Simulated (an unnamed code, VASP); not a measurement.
Two plane-wave programs on Be16C

```
CELL_PARAMETERS angstrom
-2.29000 -3.96640 0.00000
3.43500 -1.98320 0.00000
0.00000 0.00000 7.17686
ATOMIC_POSITIONS crystal
Be 0.72967 0.51095 0.99204
Be 0.49913 0.30097 0.25816
Be 0.74225 0.49381 0.50692
Be 0.49906 0.33556 0.74371
Be 0.49910 0.03146 0.99179
Be 0.26849 0.82146 0.25790
Be 0.49905 0.99689 0.50626
Be 0.25588 0.83864 0.74307
Be 0.26858 0.51093 0.99205
Be 0.99914 0.34383 0.27039
Be 0.25589 0.49381 0.50693
Be 0.99906 0.33418 0.74349
Be 0.99910 0.98839 0.97972
Be 0.72973 0.82147 0.25788
Be 0.99904 0.99823 0.50652
Be 0.74224 0.83865 0.74308
C 0.99913 0.66600 0.12500
```

Alike in both runs: functional LDA; k mesh 5 × 6 × 4; occupations gaussian, width 0.1 eV; no spin polarisation.

The unnamed code relaxed the structure, and its values are those at the end. VASP's run is a single point on that final structure, the one shown.

|  | VASP | unnamed code |
| --- | --- | --- |
| version | VASP 6.6.1 | unnamed code |
| potentials or method | VASP PAW LDA potentials, release 64 (Be, C) | scalar-relativistic, plane waves, PAW |
| plane-wave cutoff (eV) | 520 | 420 |
| valence electrons in the cell | 36 | 36 |

```csv
,VASP,unnamed code,unnamed code less VASP
rms of the force components (eV/Å),0.005,0.004,-0.0004
```

LDA's correlation is that of Perdew and Zunger in VASP and of Perdew and Wang (1992) in the unnamed code.

Run times:

- unnamed code: 31 s of wall time on 2 threads of an Intel Xeon Platinum 8375C (Ice Lake), started by `dft run input.yaml --threads 2 --pin off --max-ram 5120MiB --backend cpu --events-out ev --progress --plain --runs-dir out`.

Each time is that of a single run on a host shared with other jobs, which can slow it. The unnamed code's time covers its whole relaxation, of 6 steps. The unnamed code was a development build.
